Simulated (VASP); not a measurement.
## TePb: single point with PBE

The system is TePb.

```xyz
2
Lattice="0.0000 3.2678 3.2678 3.2678 0.0000 3.2678 3.2678 3.2678 0.0000" Properties=species:S:1:pos:R:3 pbc="T T T"
Pb    0.0000    0.0000    0.0000
Te    3.2678    3.2678    3.2678
```

```yaml
Program: VASP 6.6.1
Task: single point
Functional: PBE
Potentials_or_basis: VASP PAW PBE potentials, release 64 (Pb_d, Te)
Cutoff: 500 eV
k_mesh: 4 × 4 × 4
Occupations: gaussian, width 0.01 eV
Spin: no spin polarisation
Dipole_correction: no
Further_INCAR_settings: ALGO = Normal; EDIFF = 1e-06; NBANDS = 17
```

```yaml
Pressure: 0.6 GPa
Band_gap_on_the_k_mesh: 0.80 eV, direct
```

Levels at points of the mesh, in eV from the valence-band top:
| k point | band 6 | band 7 | band 8 | band 9 | band 10 | band 11 | band 12 | band 13 | band 14 | band 15 |
| --- | --- | --- | --- | --- | --- | --- | --- | --- | --- | --- |
| (0.00, 0.00, 0.00) | -11.74 | -5.68 | -1.21 | -1.21 | -1.21 | 4.04 | 4.04 | 4.04 | 5.88 | 5.88 |
| (0.50, 0.00, 0.00) | -10.39 | -8.41 | -0.78 | -0.78 | 0.00 | 0.80 | 1.36 | 1.36 | 8.35 | 9.17 |
| (0.50, 0.50, 0.00) | -10.17 | -7.24 | -4.23 | -2.60 | -2.60 | 3.44 | 5.36 | 5.36 | 6.52 | 10.03 |

Run time: 25 s on 1 thread of Intel Xeon 8259CL, on a shared host, peak memory 0.2 GiB.

Caveat: spin-orbit coupling is left out, which moves the levels of the heavy elements. A k mesh can miss the band edges.
